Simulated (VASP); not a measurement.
# Mg16O17 (a cell with a defect) in VASP: further runs, part 2 of 2

VASP 6.6.1. The steps go on from the part before.

## Step 3: Single point, PBE

Input file INCAR:

```
SYSTEM = Mg16O17
PREC = Accurate
ENCUT = 520
EDIFF = 1E-6
ISMEAR = -1
SIGMA = 0.01
LREAL = Auto
LASPH = .TRUE.
NELM = 120
ALGO = Normal
ISIF = 2
LWAVE = .FALSE.
LCHARG = .FALSE.
GGA = PE
NBANDS = 89
GGA_COMPAT = .FALSE.
```

Input file KPOINTS:

```
Automatic mesh
0
Gamma
  1 1 1
  0.25 0.25 0.25
```

Input file POSCAR:

```
Mg16O17
1.0
   -4.2543812300      4.2543812300      4.2543812300
    4.2543812300     -4.2543812300      4.2543812300
    4.2543812300      4.2543812300     -4.2543812300
Mg O
16 17
Direct
   -0.0092624515      0.0145647502      0.0150698766
   -0.0080274893      0.2496963583      0.7502060411
   -0.0066596053      0.4848054014      0.4852911360
   -0.0079503924      0.7496685952      0.2501886743
    0.2582054688      0.0145435956      0.7502123875
    0.2417829866      0.2490006050      0.4999741173
    0.2417281020      0.4993505248      0.2494303972
    0.2582350853      0.7496999746      0.0151246436
    0.4919971641     -0.0000626413      0.4997384778
    0.4920511085      0.2496596902      0.2502000743
    0.4920345373      0.4992630856      0.0004740995
    0.4920615683      0.7496714158      0.7501971092
    0.7425278388      0.0001204641      0.2509723371
    0.7424199500      0.2503698993      0.0006312316
    0.7258911068      0.4850258800      0.7502034556
    0.7258577295      0.7496774096      0.4852806762
   -0.0079563862     -0.0016311420      0.5014917293
   -0.0080257265      0.2496237273      0.2501371980
   -0.0078825799      0.5010438380     -0.0011042734
    0.0893480108      0.7496031332      0.7502143855
    0.2407563978     -0.0016502987      0.2475771312
    0.2407440576      0.2470676564     -0.0010986322
    0.2483888826      0.4902998550      0.7502003999
    0.2483852393      0.7496693003      0.4907231833
    0.5078478827      0.0091512720      0.0096619221
    0.4919586156      0.2498310430      0.7501969916
    0.4762379981      0.4902888075      0.4908602185
    0.4920538115      0.7496819931      0.2502430888
    0.7355583176      0.0090826369      0.7501933483
    0.7434236212      0.2523517386      0.5015112386
    0.7433495799      0.5009789637      0.2528012752
    0.7356108517      0.7496650694      0.0095555612
    0.8949760950      0.7497939953      0.7501875896
```

Potentials or basis: VASP PAW PBE potentials, release 64 (Mg, O).

Launch:

```sh
> cat potpaw_PBE.64/Mg/POTCAR potpaw_PBE.64/O/POTCAR > POTCAR
> mpirun -np 1 vasp_std > vasp.out
```

OUTCAR:

```text
SYSTEM = Mg16O17
   PREC = Accurate
   ENCUT = 520
   EDIFF = 1E-6
   ISMEAR = -1
   LREAL = Auto
   LASPH = .TRUE.
   NELM = 120
   ISIF = 2
   GGA = PE

 ion  position               nearest neighbor table
   1  0.991  0.015  0.015-  33 1.93  18 1.99  22 2.13  21 2.13  32 2.19  29 2.19  20 2.74  13 2.91
                            14 2.91   7 2.92   6 2.92  12 3.00   2 3.01   4 3.01  10 3.02  15 3.19
   2  0.992  0.250  0.750-  29 2.12  23 2.12  19 2.13  30 2.13  22 2.13  17 2.13   7 3.00  13 3.00
                             9 3.01  14 3.01   6 3.01  11 3.01   1 3.01   8 3.01  16 3.01   3 3.01
   3  0.993  0.485  0.485-  20 1.93  18 2.00  30 2.13  31 2.13  23 2.19  24 2.19  33 2.74   7 2.91
                             6 2.91  14 2.92  13 2.92  12 3.00   4 3.01   2 3.01  10 3.02   5 3.19
   4  0.992  0.750  0.250-  24 2.12  32 2.12  19 2.13  21 2.13  31 2.13  17 2.13  14 3.00   6 3.00
                             9 3.01  13 3.01   7 3.01  11 3.01   3 3.01  15 3.01   1 3.01   5 3.01
   5  0.258  0.015  0.750-  20 1.93  26 2.00  22 2.13  17 2.13  25 2.19  24 2.19  33 2.74  14 2.91
                             9 2.91   6 2.92  11 2.92  12 3.00  10 3.01   4 3.01   2 3.02   3 3.19
   6  0.242  0.249  0.500-  27 2.06  23 2.06  26 2.13  18 2.13  17 2.14  21 2.14  15 2.91   3 2.91
                             5 2.92   1 2.92  13 3.00   9 3.00   4 3.00  10 3.01   2 3.01  11 3.01
   7  0.242  0.499  0.249-  24 2.06  27 2.06  28 2.13  18 2.13  22 2.14  19 2.14  16 2.91   3 2.91
[... 349 lines left out ...]

  FORCE on cell =-STRESS in cart. coord.  units (eV):
  Direction    XX          YY          ZZ          XY          YZ          ZX
  --------------------------------------------------------------------------------------
  -------------------------------------------------------------------------------------
  Total       12.5037649     12.5039426     12.4882676     -3.1076264      3.1154438     -3.1144688
  in kB       65.0402466     65.0411710     64.9596350    -16.1647942     16.2054579    -16.2003860
  external PRESSURE =      65.0136842 kB  Pullay stress =       0.0000000 kB

 VOLUME and BASIS-vectors are now :
 -----------------------------------------------------------------------------
  energy-cutoff  :      520.00
  volume of cell :      308.01
      direct lattice vectors                 reciprocal lattice vectors
    -4.254381230  4.254381230  4.254381230     0.000000000  0.117525904  0.117525904
     4.254381230 -4.254381230  4.254381230     0.117525904  0.000000000  0.117525904
     4.254381230  4.254381230 -4.254381230     0.117525904  0.117525904  0.000000000

 POSITION                                       TOTAL-FORCE (eV/Angst)
 -----------------------------------------------------------------------------------
     -4.08890      4.21712      4.21283        -0.003371     -0.006063     -0.007194
      0.03374      6.34959      2.09087        -0.000935      0.000274      0.003728
     -0.09889      4.22812      4.22398         0.000683      0.010937      0.008735
      0.03322      2.09558      6.34554        -0.000198     -0.000597      0.000304
      2.15506      4.22832     -2.03131        -0.009747      0.009114     -0.002200
      2.15779      2.09637     -0.03910         0.000902     -0.008262      0.001515
[... 25 lines left out ...]
      0.10045     -0.01914      6.27828         0.001426      0.007091      0.002489
      2.57392      3.80924      3.80589         0.154600     -0.155366     -0.148278
 -----------------------------------------------------------------------------------
    total drift:                               -0.000710      0.000882      0.006251

  FREE ENERGIE OF THE ION-ELECTRON SYSTEM (eV)
  ---------------------------------------------------
  free  energy   TOTEN  =      -192.9757409668 eV

  energy  without entropy=     -192.9757409668  energy(sigma->0) =     -192.97574097
```

Wall time 2.6 min (1 thread of Intel Xeon (Emerald Rapids), shared host); peak memory 0.4 GiB.

What came out:

* Free energy: -192.9757 eV
* Pressure: 6.5 GPa
* Largest force: 0.265 eV/Å
* Band gap on the k mesh: 5.40 eV

Forces in eV/Å, atoms in the order of the input:
```
Mg  -0.003 -0.006 -0.007
Mg  -0.001  0.000  0.004
Mg   0.001  0.011  0.009
Mg   0.000 -0.001  0.000
Mg  -0.010  0.009 -0.002
Mg   0.001 -0.008  0.002
Mg   0.004  0.004 -0.006
Mg  -0.012 -0.002  0.010
Mg   0.010  0.003  0.002
Mg   0.001  0.000  0.000
Mg   0.005 -0.003  0.001
Mg   0.004 -0.004 -0.002
Mg  -0.002 -0.006 -0.005
Mg  -0.002 -0.009  0.003
Mg   0.001 -0.001 -0.009
Mg   0.008  0.007 -0.008
O    0.002 -0.003  0.001
O    0.002  0.005  0.004
O    0.002  0.001 -0.009
O   -0.142  0.140  0.152
O    0.006  0.002  0.000
O    0.004 -0.002  0.002
O   -0.005  0.005 -0.003
O   -0.003  0.000  0.002
O    0.000  0.003  0.001
O   -0.010  0.011 -0.002
O   -0.006 -0.002  0.004
O   -0.003 -0.002  0.003
O   -0.003  0.003  0.005
O   -0.002 -0.003 -0.007
O   -0.002 -0.004  0.000
O    0.001  0.007  0.002
O    0.155 -0.155 -0.148
```

Caveat: the k points lie up to 1.04 Å⁻¹ apart.

## Step 4: Single point, PBE

Input file INCAR:

```
SYSTEM = Mg16O17
PREC = Accurate ; ENCUT = 520
EDIFF = 1E-6 ; ISMEAR = -1
SIGMA = 0.01 ; LREAL = Auto
LASPH = .True. ; NELM = 120
ALGO = Normal ; ISIF = 2
LWAVE = .False. ; LCHARG = .False.
GGA = PE ; NBANDS = 89
GGA_COMPAT = .False.
```

KPOINTS is that of step 3.

Input file POSCAR:

```
Mg16O17
1.0
   -4.2543812300      4.2543812300      4.2543812300
    4.2543812300     -4.2543812300      4.2543812300
    4.2543812300      4.2543812300     -4.2543812300
Mg O
16 17
Direct
   -0.0092624342      0.0145647372      0.0150698877
   -0.0080275221      0.2496963085      0.7502059846
   -0.0066595525      0.4848053990      0.4852911748
   -0.0079503378      0.7496686212      0.2501886616
    0.2582053990      0.0145435523      0.7502123515
    0.2417829618      0.2490005971      0.4999741324
    0.2417280224      0.4993504423      0.2494302901
    0.2582351403      0.7497000380      0.0151246502
    0.4919971606     -0.0000626051      0.4997385014
    0.4920511258      0.2496597691      0.2502001329
    0.4920345273      0.4992631259      0.0004740988
    0.4920616130      0.7496714755      0.7501971760
    0.7425278747      0.0001205194      0.2509723313
    0.7424198620      0.2503698955      0.0006312319
    0.7258910716      0.4850258426      0.7502033531
    0.7258577227      0.7496774165      0.4852806305
   -0.0079563823     -0.0016311741      0.5014917624
   -0.0080256745      0.2496237961      0.2501372592
   -0.0078825961      0.5010438679     -0.0011043154
    0.0893480365      0.7496031362      0.7502143106
    0.2407563076     -0.0016503599      0.2475770538
    0.2407440354      0.2470677023     -0.0010986151
    0.2483889698      0.4902998794      0.7502004098
    0.2483852705      0.7496693089      0.4907232024
    0.5078478803      0.0091512890      0.0096618814
    0.4919586326      0.2498310768      0.7501969374
    0.4762380352      0.4902887529      0.4908602198
    0.4920537892      0.7496819501      0.2502430197
    0.7355582996      0.0090826271      0.7501934074
    0.7434236400      0.2523518061      0.5015112519
    0.7433495888      0.5009789281      0.2528012927
    0.7356108603      0.7496650839      0.0095555184
    0.8949761175      0.7497940353      0.7501876823
```

Potentials or basis: VASP PAW PBE potentials, release 64 (Mg, O).

Launch:

```sh
> cat potpaw_PBE.64/Mg/POTCAR potpaw_PBE.64/O/POTCAR > POTCAR
> mpirun -np 1 vasp_std > vasp.out
```

OUTCAR:

```text
SYSTEM = Mg16O17
   PREC = Accurate
   ENCUT = 520
   EDIFF = 1E-6
   ISMEAR = -1
   LREAL = Auto
   LASPH = .True.
   NELM = 120
   ISIF = 2
   GGA = PE

 ion  position               nearest neighbor table
   1  0.991  0.015  0.015-  33 1.93  18 1.99  22 2.13  21 2.13  32 2.19  29 2.19  20 2.74  13 2.91
                            14 2.91   7 2.92   6 2.92  12 3.00   2 3.01   4 3.01  10 3.02  15 3.19
   2  0.992  0.250  0.750-  29 2.12  23 2.12  19 2.13  30 2.13  22 2.13  17 2.13   7 3.00  13 3.00
                             9 3.01  14 3.01   6 3.01  11 3.01   1 3.01   8 3.01  16 3.01   3 3.01
   3  0.993  0.485  0.485-  20 1.93  18 2.00  30 2.13  31 2.13  23 2.19  24 2.19  33 2.74   7 2.91
                             6 2.91  14 2.92  13 2.92  12 3.00   4 3.01   2 3.01  10 3.02   5 3.19
   4  0.992  0.750  0.250-  24 2.12  32 2.12  19 2.13  21 2.13  31 2.13  17 2.13  14 3.00   6 3.00
                             9 3.01  13 3.01   7 3.01  11 3.01   3 3.01  15 3.01   1 3.01   5 3.01
   5  0.258  0.015  0.750-  20 1.93  26 2.00  22 2.13  17 2.13  25 2.19  24 2.19  33 2.74  14 2.91
                             9 2.91   6 2.92  11 2.92  12 3.00  10 3.01   4 3.01   2 3.02   3 3.19
   6  0.242  0.249  0.500-  27 2.06  23 2.06  26 2.13  18 2.13  17 2.14  21 2.14  15 2.91   3 2.91
                             5 2.92   1 2.92  13 3.00   9 3.00   4 3.00  10 3.01   2 3.01  11 3.01
   7  0.242  0.499  0.249-  24 2.06  27 2.06  28 2.13  18 2.13  22 2.14  19 2.14  16 2.91   3 2.91
                             8 2.92   1 2.92   2 3.00  11 3.00  14 3.00   4 3.01  10 3.01   9 3.01
   8  0.258  0.750  0.015-  20 1.93  28 2.00  19 2.13  21 2.13  23 2.19  25 2.19  33 2.74  11 2.91
                            13 2.92   9 2.92   7 2.92  12 3.00  10 3.01   2 3.01   4 3.02   5 3.19
   9  0.492  1.000  0.500-  24 2.06  29 2.06  28 2.13  26 2.13  21 2.13  30 2.14  16 2.91   5 2.91
                             8 2.92  15 2.92  10 3.00   6 3.00  13 3.00   4 3.01   2 3.01   7 3.01
  10  0.492  0.250  0.250-  25 2.12  27 2.12  21 2.13  30 2.13  22 2.13  31 2.13   9 3.00  11 3.00
                            14 3.01   7 3.01  13 3.01   6 3.01   8 3.01   5 3.01  15 3.01  16 3.01
  11  0.492  0.499  0.000-  32 2.06  23 2.06  26 2.13  28 2.13  22 2.14  31 2.14  15 2.91   8 2.91
                             5 2.92  16 2.92   7 3.00  14 3.00  10 3.00   4 3.01   2 3.01   6 3.01
  12  0.492  0.750  0.750-  27 2.14  32 2.14  29 2.14  23 2.14  24 2.14  25 2.14  15 3.00   1 3.00
                            16 3.00   3 3.00   5 3.00   8 3.00   6 3.01  11 3.01  14 3.01   9 3.01
  13  0.743  0.000  0.251-  32 2.06  25 2.06  18 2.13  28 2.13  17 2.13  30 2.14   1 2.91   8 2.92
                             3 2.92  16 2.92   2 3.00   6 3.00   9 3.00   4 3.01  10 3.01  14 3.01
  14  0.742  0.250  0.001-  25 2.06  29 2.06  18 2.13  26 2.13  31 2.14  19 2.14   1 2.91   5 2.91
                             3 2.92  15 2.92  11 3.00   4 3.00   7 3.00  10 3.01   2 3.01  13 3.01
  15  0.726  0.485  0.750-  33 1.93  26 2.00  30 2.13  19 2.13  27 2.19  32 2.19  20 2.74   6 2.91
                            11 2.91  14 2.92   9 2.92  12 3.00   4 3.01  10 3.01   2 3.02   1 3.19
  16  0.726  0.750  0.485-  33 1.93  28 1.99  17 2.13  31 2.13  27 2.19  29 2.19  20 2.74   9 2.91
                             7 2.91  13 2.92  11 2.92  12 3.00   2 3.01  10 3.01   4 3.02  15 3.19
  17  0.992  0.998  0.501-  16 2.13   5 2.13   4 2.13   2 2.13  13 2.13   6 2.14
  18  0.992  0.250  0.250-   1 1.99   3 2.00  13 2.13  14 2.13   7 2.13   6 2.13
  19  0.992  0.501  0.999-   8 2.13   2 2.13   4 2.13  15 2.13   7 2.14  14 2.14
  20  0.089  0.750  0.750-  33 1.43   8 1.93   3 1.93   5 1.93  15 2.74   1 2.74  16 2.74
  21  0.241  0.998  0.248-   8 2.13   1 2.13  10 2.13   4 2.13   9 2.13   6 2.14
  22  0.241  0.247  0.999-   5 2.13   1 2.13  10 2.13   2 2.13   7 2.14  11 2.14
  23  0.248  0.490  0.750-   6 2.06  11 2.06   2 2.12  12 2.14   3 2.19   8 2.19
  24  0.248  0.750  0.491-   9 2.06   7 2.06   4 2.12  12 2.14   3 2.19   5 2.19
  25  0.508  0.009  0.010-  14 2.06  13 2.06  10 2.12  12 2.14   5 2.19   8 2.19
  26  0.492  0.250  0.750-   5 2.00  15 2.00   6 2.13  11 2.13  14 2.13   9 2.13
  27  0.476  0.490  0.491-   6 2.06   7 2.06  10 2.12  12 2.14  15 2.19  16 2.19
  28  0.492  0.750  0.250-  16 1.99   8 2.00   9 2.13   7 2.13  11 2.13  13 2.13
  29  0.736  0.009  0.750-  14 2.06   9 2.06   2 2.12  12 2.14   1 2.19  16 2.19
  30  0.743  0.252  0.502-   3 2.13   2 2.13  10 2.13  15 2.13  13 2.14   9 2.14
  31  0.743  0.501  0.253-   3 2.13  16 2.13   4 2.13  10 2.13  14 2.14  11 2.14
  32  0.736  0.750  0.010-  11 2.06  13 2.06   4 2.12  12 2.14  15 2.19   1 2.19
  33  0.895  0.750  0.750-  20 1.43  15 1.93   1 1.93  16 1.93   5 2.74   3 2.74   8 2.74

  LATTYP: Found a body centered cubic cell.
 ALAT       =     8.5087624600

  Lattice vectors:
[... 172 lines left out ...]
   NSW    =      0    number of steps for IOM
   IBRION =     -1    ionic relax: 0-MD 1-quasi-New 2-CG
   NFREE  =      0    steps in history (QN), initial steepest desc. (CG)
   ISIF   =      2    stress and relaxation
   ISYM   =      2    0-nonsym 1-usesym 2-fastsym
   POTIM  = 0.5000    time-step for ionic-motion
   TEBEG  =    0.0;   TEEND  =   0.0 temperature during run
   PSTRESS=    0.0 pullay stress
   NELECT =     134.0000    total number of electrons
   NUPDOWN=      -1.0000    fix difference up-down
   EMIN   =  10.00;   EMAX   =-10.00  energy-range for DOS
   EFERMI =   0.00;   METHOD = LEGACY
   ISMEAR =    -1;   SIGMA  =   0.01  broadening in eV -4-tet -1-fermi 0-gaus
   EFERMI_NEDOS =   21; number of points for ismear=-14 and -15
   IALGO  =     38    algorithm
   IMIX   =      4    mixing-type and parameters
     AMIX     =   0.40;   BMIX     =  1.00
     AMIX_MAG =   1.60;   BMIX_MAG =  1.00
  volume/ion in A,a.u.               =       9.33        62.99
  Fermi-wavevector in a.u.,A,eV,Ry     =   1.240471  2.344151 20.936222  1.538769
  Thomas-Fermi vector in A             =   2.374910
   LORBIT       =      0    0 simple, 1 ext, 2 COOP (PROOUT), +10 PAW based schemes
   GGA     = PE    functional components
   LHFCALC =     F    Hartree Fock is set to
   AEXX    =    0.0000 exact exchange contribution
   IVDW    =     0    specifies the selected vdW correction
   LEPSILON=     F    determine dielectric tensor
   LRPA    =     F    only Hartree local field effects (RPA)
 non-spin polarized calculation
  energy-cutoff  :      520.00
  volume of cell :      308.01
 maximum number of plane-waves:      8280
 NGX is ok and might be reduce to    54

 number of electron     134.0000031 magnetization

 Free energy of the ion-electron system (eV)
  ---------------------------------------------------
  ext. energy  EPLUGINS =         0.00000000
  ---------------------------------------------------
  free energy    TOTEN  =      -192.97574110 eV

  energy without entropy =     -192.97574110  energy(sigma->0) =     -192.97574110

 E-fermi :   3.6436     XC(G=0): -11.0539

 val. band max:        3.3877169222   @ k =   0.2500   0.2500   0.2500
 cond. band min:       8.7895683670   @ k =   0.2500   0.2500   0.2500
 fundamental gap:      5.4018514448
 Fermi energy:         3.6435841417

 k-point     1 :       0.2500    0.2500    0.2500
  band No.  band energies     occupation
      1     -18.1072      2.00000
      2     -13.5654      2.00000
      3     -13.5641      2.00000
      4     -13.5524      2.00000
      5     -13.1018      2.00000
      6     -12.8875      2.00000
[... 71 lines left out ...]
     78      12.6233      0.00000
     79      12.7403      0.00000
 [bands above 79 left out]

------------------------ aborting loop because EDIFF is reached ----------------------------------------

  FORCE on cell =-STRESS in cart. coord.  units (eV):
  Direction    XX          YY          ZZ          XY          YZ          ZX
  --------------------------------------------------------------------------------------
  -------------------------------------------------------------------------------------
  Total       12.5037740     12.5039153     12.4882709     -3.1076180      3.1154398     -3.1144536
  in kB       65.0402938     65.0410288     64.9596519    -16.1647507     16.2054366    -16.2003071
  external PRESSURE =      65.0136582 kB  Pullay stress =       0.0000000 kB

 VOLUME and BASIS-vectors are now :
 -----------------------------------------------------------------------------
  energy-cutoff  :      520.00
  volume of cell :      308.01
      direct lattice vectors                 reciprocal lattice vectors
    -4.254381230  4.254381230  4.254381230     0.000000000  0.117525904  0.117525904
     4.254381230 -4.254381230  4.254381230     0.117525904  0.000000000  0.117525904
     4.254381230  4.254381230 -4.254381230     0.117525904  0.117525904  0.000000000

 POSITION                                       TOTAL-FORCE (eV/Angst)
 -----------------------------------------------------------------------------------
     -4.08890      4.21712      4.21283        -0.003365     -0.006065     -0.007193
      0.03374      6.34959      2.09087        -0.000928      0.000276      0.003728
     -0.09889      4.22812      4.22398         0.000682      0.010934      0.008736
      0.03322      2.09558      6.34554        -0.000200     -0.000598      0.000300
      2.15506      4.22832     -2.03131        -0.009745      0.009115     -0.002189
      2.15779      2.09637     -0.03910         0.000901     -0.008261      0.001519
[... 25 lines left out ...]
      0.10044     -0.01914      6.27828         0.001432      0.007094      0.002487
      2.57392      3.80924      3.80589         0.154584     -0.155365     -0.148265
 -----------------------------------------------------------------------------------
    total drift:                               -0.000710      0.000883      0.006250

  FREE ENERGIE OF THE ION-ELECTRON SYSTEM (eV)
  ---------------------------------------------------
  free  energy   TOTEN  =      -192.9757411016 eV

  energy  without entropy=     -192.9757411016  energy(sigma->0) =     -192.97574110
```

It took 81 s on 1 thread of Intel Xeon (Emerald Rapids), shared host; peak memory 0.4 GiB.

Results:

```yaml
Free_energy: -192.9757 eV
Pressure: 6.5 GPa
Largest_force: 0.265 eV/Å
Band_gap_on_the_k_mesh: 5.40 eV
```

Forces on the atoms (eV/Å):
```
Mg  -0.003 -0.006 -0.007
Mg  -0.001  0.000  0.004
Mg   0.001  0.011  0.009
Mg   0.000 -0.001  0.000
Mg  -0.010  0.009 -0.002
Mg   0.001 -0.008  0.002
Mg   0.004  0.004 -0.006
Mg  -0.012 -0.002  0.010
Mg   0.010  0.003  0.002
Mg   0.001  0.000  0.000
Mg   0.005 -0.003  0.001
Mg   0.004 -0.004 -0.002
Mg  -0.002 -0.006 -0.005
Mg  -0.002 -0.009  0.003
Mg   0.001 -0.001 -0.009
Mg   0.008  0.007 -0.008
O    0.002 -0.003  0.001
O    0.002  0.005  0.004
O    0.002  0.001 -0.009
O   -0.142  0.140  0.152
O    0.006  0.002  0.000
O    0.004 -0.002  0.002
O   -0.005  0.005 -0.003
O   -0.003  0.000  0.002
O    0.000  0.003  0.001
O   -0.010  0.011 -0.002
O   -0.006 -0.002  0.004
O   -0.003 -0.002  0.003
O   -0.003  0.003  0.005
O   -0.002 -0.003 -0.007
O   -0.002 -0.004  0.000
O    0.001  0.007  0.002
O    0.155 -0.155 -0.148
```

Stress tensor (GPa, compression positive):
```
 6.50 -1.62 -1.62
-1.62  6.50  1.62
-1.62  1.62  6.50
```

Caveat: the k points lie up to 1.04 Å⁻¹ apart.
